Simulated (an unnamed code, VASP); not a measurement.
**SnTe: VASP beside the unnamed code**

```xyz
2
Lattice="3.1106 -3.1178 0.0000 3.1106 3.1178 0.0000 0.0000 0.0000 3.3530" Properties=species:S:1:pos:R:3 pbc="T T T"
Sn    3.1106    0.0000    0.0000
Te    0.0000    0.0000    0.0000
```

Alike in both runs: functional PBE; k mesh 4 × 4 × 6; occupations gaussian, width 0.1 eV; no spin polarisation.

The unnamed code relaxed the structure, and its values are those at the end. VASP's run is a single point on that final structure, the one shown.

|  | VASP | unnamed code |
| --- | --- | --- |
| version | VASP 6.6.1 | unnamed code |
| potentials or method | VASP PAW PBE potentials, release 64 (Sn_d, Te) | scalar-relativistic, plane waves, PAW |
| plane-wave cutoff (eV) | 520 | 420 |
| valence electrons in the cell | 20 | 30 |

|  | VASP | unnamed code | unnamed code less VASP |
| --- | --- | --- | --- |
| gap on the k mesh at the Fermi level (eV) | none | none | - |
| pressure (GPa) | -0.2 | -0.2 | +0.03 |

A gap of «none» marks a metal or a gap that the smearing closes. VASP's potentials hold 20 valence electrons a cell and the unnamed code's 30, so a difference there can come from the potentials and not from the codes.

Spin-orbit coupling is off throughout.

Run times:

|  | VASP | unnamed code |
| --- | --- | --- |
| wall time | not given | 5.7 s |
| run on | 1 core | 1 thread |
| processor | Intel Xeon 8259CL | Intel Xeon 6975P-C (Granite Rapids) |
| launch command | `mpirun -np 1 vasp_std > vasp.out` | `dft run input.yaml --threads 1 --pin off --max-ram 2560MiB --backend cpu --events-out ev --progress --plain --runs-dir out` |

Each time is that of a single run on a shared host, so it is rough. The unnamed code's time covers its whole relaxation, of 5 steps. The unnamed code was a development build. These times show the scale of the cost.
